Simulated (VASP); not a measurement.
# AlB32P32 (a cell with a defect): single point with PBEsol

System: AlB32P32 (a cell with a defect).

```
B P Al
1.0
     9.04038    0.00000    0.00000
     0.00000    9.04038    0.00000
     0.00000    0.00000    9.04038
B P Al
32 32 1
Direct
  0.99950 0.99928 0.99927
  0.99934 0.99913 0.49963
  0.99935 0.49967 0.99910
  0.99691 0.50213 0.50212
  0.49988 0.99912 0.99909
  0.50235 0.99669 0.50212
  0.50235 0.50214 0.99667
  0.50608 0.50596 0.50587
  0.24729 0.24709 0.99681
  0.24432 0.24415 0.50493
  0.25015 0.75081 0.99874
  0.24748 0.75304 0.50195
  0.75104 0.24994 0.99874
  0.75326 0.24727 0.50195
  0.75039 0.75018 0.99930
  0.75122 0.75100 0.49931
  0.24726 0.99679 0.24703
  0.25015 0.99877 0.75081
  0.24439 0.50497 0.24419
  0.24745 0.50197 0.75303
  0.75105 0.99877 0.24991
  0.75038 0.99932 0.75014
  0.75326 0.50198 0.24722
  0.75123 0.49935 0.75098
  0.99703 0.24709 0.24705
  0.99899 0.24992 0.75079
  0.99900 0.75079 0.24990
  0.99953 0.75018 0.75015
  0.50518 0.24409 0.24408
  0.50218 0.24727 0.75302
  0.50218 0.75304 0.24724
  0.49957 0.75099 0.75097
  0.12465 0.12444 0.12442
  0.12205 0.12182 0.62961
  0.12206 0.62961 0.12181
  0.12480 0.62604 0.62602
  0.62987 0.12181 0.12179
  0.62625 0.12460 0.62601
  0.62626 0.62605 0.12457
  0.62953 0.62929 0.62926
  0.37493 0.37473 0.11229
  0.37493 0.37474 0.63975
  0.37568 0.87500 0.12352
  0.37563 0.87508 0.62687
  0.87523 0.37545 0.12352
  0.87531 0.37542 0.62687
  0.87524 0.87501 0.12480
  0.87553 0.87531 0.62560
  0.37492 0.11224 0.37466
  0.37567 0.12356 0.87500
  0.37493 0.63974 0.37470
  0.37563 0.62688 0.87507
  0.87523 0.12356 0.37544
  0.87523 0.12480 0.87499
  0.87531 0.62688 0.37539
  0.87553 0.62564 0.87530
  0.11251 0.37475 0.37468
  0.12376 0.37544 0.87499
  0.12376 0.87499 0.37543
  0.12502 0.87502 0.87501
  0.63999 0.37472 0.37467
  0.62710 0.37543 0.87508
  0.62710 0.87509 0.37541
  0.62586 0.87530 0.87528
  0.37598 0.37556 0.37572
```

```yaml
Program: VASP 6.6.1
Task: single point
Functional: PBEsol
Potentials_or_basis: VASP PAW PBE potentials, release 64 (B, P, Al)
Cutoff: 420 eV
k_mesh: 1 × 1 × 1, shifted
Occupations: fermi-dirac, width 0.05 eV
Spin: collinear spin
Dipole_correction: no
Charge: 2
Further_INCAR_settings: LREAL = Auto; ALGO = Normal; EDIFF = 1e-06; NBANDS = 172; ISYM = 0; NELECT = 257.0
```

```
Largest force                                         : 0.257 eV/Å
Net moment                                            : 0.00 μB per cell
Valence electrons inside the program's atomic spheres : B 1.94, 1.95, 1.90, 1.96, 1.91 (each value once); P 2.56, 2.54, 2.53 (each value once); Al 0.88
```

Forces in eV/Å, atoms in the order of the input:
```
B    0.065  0.067  0.066
B    0.062  0.060  0.119
B    0.061  0.117  0.062
B    0.117  0.060  0.059
B    0.120  0.060  0.062
B    0.059  0.118  0.059
B    0.058  0.059  0.119
B    0.051  0.043  0.048
B    0.101  0.099  0.015
B    0.052  0.049  0.095
B    0.128  0.073  0.060
B    0.077  0.065  0.143
B    0.072  0.127  0.060
B    0.065  0.077  0.142
B    0.069  0.069  0.074
B    0.045  0.045  0.134
B    0.103  0.015  0.102
B    0.128  0.060  0.072
B    0.052  0.090  0.049
B    0.079  0.143  0.066
B    0.071  0.059  0.130
B    0.069  0.074  0.069
B    0.066  0.142  0.078
B    0.045  0.133  0.047
B    0.015  0.100  0.103
B    0.058  0.129  0.072
B    0.059  0.073  0.130
B    0.074  0.068  0.069
B    0.094  0.054  0.051
B    0.142  0.077  0.066
B    0.143  0.066  0.078
B    0.133  0.045  0.046
P   -0.120 -0.118 -0.121
P   -0.122 -0.123 -0.189
P   -0.121 -0.189 -0.121
P   -0.089 -0.106 -0.107
P   -0.190 -0.123 -0.123
P   -0.108 -0.089 -0.107
P   -0.108 -0.108 -0.090
P   -0.081 -0.079 -0.078
P    0.009  0.008 -0.198
P    0.020  0.020 -0.235
P   -0.125  0.025 -0.096
P   -0.127 -0.026 -0.102
P    0.025 -0.123 -0.097
P   -0.026 -0.128 -0.102
P   -0.033 -0.035 -0.094
P   -0.055 -0.053 -0.092
P    0.008 -0.200  0.011
P   -0.123 -0.096  0.023
P    0.022 -0.235  0.022
P   -0.128 -0.102 -0.028
P    0.025 -0.097 -0.126
P   -0.033 -0.093 -0.035
P   -0.026 -0.102 -0.129
P   -0.055 -0.093 -0.055
P   -0.198  0.006  0.010
P   -0.097 -0.123  0.025
P   -0.097  0.025 -0.125
P   -0.091 -0.035 -0.036
P   -0.236  0.021  0.024
P   -0.101 -0.128 -0.030
P   -0.102 -0.026 -0.131
P   -0.094 -0.053 -0.055
Al   0.042  0.062  0.042
```

Levels at points of the mesh, in eV from the Fermi level:
Spin up:
```tsv
k point	band 126	band 127	band 128	band 129	band 130	band 131
(0.25, 0.25, 0.25)	-2.32	-1.66	-1.66	-0.02	0.23	0.23
```
Spin down:
```
           k point  band 125  band 126  band 127  band 128  band 129  band 130  band 131  band 132
(0.25, 0.25, 0.25)     -2.39     -2.32     -1.66     -1.66     -0.02      0.23      0.23      0.71
```

Run time: 38 min on 1 thread of Intel Xeon 8259CL, on a shared host, peak memory 0.94 GiB.

Caveat: the cell carries a net charge on a neutralising background, which shifts energy and pressure; the cell is charged against a uniform background, so pressure and absolute levels hang on convention; the PAW data sets were made with another functional, which shifts forces and pressure a little.
